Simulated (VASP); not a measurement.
Input of a VASP 6.6.1 run:

File INCAR:

```
PREC     = Accurate       # precision mode
ENCUT    = 520            # plane-wave cutoff, eV
EDIFF    = 1E-6           # SCF threshold, eV
ISMEAR   = -1             # smearing method
SIGMA    = 0.01           # smearing width, eV
LREAL    = F              # projectors in reciprocal space
LASPH    = T              # aspherical terms in the spheres
NELM     = 120            # most SCF steps
ALGO     = Normal         # electronic algorithm
ISIF     = 2              # what is computed and relaxed
LWAVE    = F              # write WAVECAR
LCHARG   = F              # write CHGCAR
GGA      = PE             # functional
NBANDS   = 102            # bands
GGA_COMPAT= F
```

The input KPOINTS:

```
Automatic mesh
0
Gamma
  1 1 1
  0.25 0.25 0.25
```

POSCAR

```
Hf8O15
1.0
    0.0000000000      5.0690718900      5.1011025500
    5.2936327600      0.0000000000      5.1011025500
    5.2936327600      5.0690718900      0.0000000000
Hf O
8 15
Direct
    0.2415780909      0.0063750769      0.0262138408
    0.7328400749      0.5047121708      0.5350718059
    0.2731581426      0.4766650476      0.9979017057
    0.7730469977      0.9740572572      0.4930880776
    0.2232035142      0.0260843724      0.5115495537
    0.7245193786      0.5221198012      0.0095766017
    0.2556316994      0.4907283365      0.4780223273
    0.7556304370      0.9859022700      0.9775011473
    0.0380666183      0.3310544267      0.0381159918
    0.5406314138      0.8375192705      0.5296861941
    0.9095817240      0.9710121226      0.1586353320
    0.1099283554      0.3803504664      0.3539366814
    0.6085444150      0.8810266744      0.8482627972
    0.3410011117      0.6465422250      0.1178961779
    0.8392448549      0.1480299058      0.6229836364
    0.1329334240      0.8604528028      0.4072714108
    0.4128916361      0.4636071623      0.6667815714
    0.4058943836      0.0968900457      0.1336059289
    0.8955578703      0.5843362863      0.6473247218
    0.2230991591      0.1613430594      0.7084018530
    0.7174573694      0.6584184731      0.2096139760
    0.0904449774      0.7895590598      0.8348177292
    0.5825433435      0.2872071447      0.3381057391
```

Potentials or basis: VASP PAW PBE potentials, release 64 (Hf_pv, O).

Command:

```sh
$ cat potpaw_PBE.64/Hf_pv/POTCAR potpaw_PBE.64/O/POTCAR > POTCAR
$ mpirun -np 1 vasp_std > vasp.out
```

(1) What does it give for the largest force?

(2) Predict the pressure.

(3) Estimate the band gap on the k mesh.

## Answers

(1) 0.306 eV/Å.

(2) -4.4 GPa.

(3) 1.73 eV.

Caveat: spin-orbit coupling is left out, which moves the levels of the heavy elements.

The PBE single point behind this (23 atoms in its input) took 6.1 min of wall time on one MPI rank of Intel Xeon 8481C. The host was shared, so the time is rough.
